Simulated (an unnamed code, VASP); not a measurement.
## Zn7S8: VASP beside the unnamed code

```
CELL_PARAMETERS angstrom
1.89078 -3.27494 6.20899
1.89078 -3.27494 -6.20899
3.78157 6.54987 0.00000
ATOMIC_POSITIONS crystal
Zn 0.83766 0.83475 0.17241
Zn 0.32821 0.32718 0.66301
Zn 0.83583 0.83480 0.66301
Zn 0.91516 0.40451 0.33062
Zn 0.42611 0.91546 0.33062
Zn 0.92126 0.41078 0.83205
Zn 0.42265 0.91953 0.84218
S 0.52113 0.14828 0.16941
S 0.02366 0.64366 0.16731
S 0.52138 0.14228 0.66630
S 0.02403 0.64493 0.66630
S 0.10915 0.22798 0.33056
S 0.60257 0.72141 0.33056
S 0.10775 0.22755 0.83529
S 0.60740 0.72629 0.83369
```

Change from the starting cell: Zn vacancy, atoms relaxed.

Alike in both runs: functional PBEsol; k mesh 4 × 4 × 4; occupations gaussian, width 0.05 eV; no spin polarisation.

The unnamed code relaxed the structure, and its values are those at the end. VASP's run is a single point on that final structure, the one shown.

|  | VASP | unnamed code |
| --- | --- | --- |
| version | VASP 6.6.1 | unnamed code |
| potentials or method | VASP PAW PBE potentials, release 64 (Zn, S) | scalar-relativistic, plane waves, PAW |
| plane-wave cutoff (eV) | 520 | 420 |
| valence electrons in the cell | 132 | 132 |

```csv
,VASP,unnamed code,unnamed code less VASP
gap on the k mesh at the Fermi level (eV),none,none,-
pressure (GPa),-1.8,-2.1,-0.20
rms of the force components (eV/Å),0.009,0.005,-0.0034
```

VASP's potentials were made for PBE, not for PBEsol. A gap of «none» marks a metal or a gap that the smearing closes. The unnamed code's warnings: stress scf threshold loose.

Time and hardware:

|  | VASP | unnamed code |
| --- | --- | --- |
| wall time | not given | 37 s |
| run on | 1 core | 4 threads |
| processor | Intel Xeon 8259CL | Intel Xeon Platinum 8559C (Emerald Rapids) |
| launch command | `mpirun -np 1 vasp_std > vasp.out` | `dft run input.yaml --threads 4 --pin off --max-ram 9216MiB --backend cpu --events-out ev --progress --plain --runs-dir out` |

Each run was timed once on a host shared with other jobs, which can slow it. The unnamed code's time covers its whole relaxation, of 4 steps. The unnamed code was a development build.
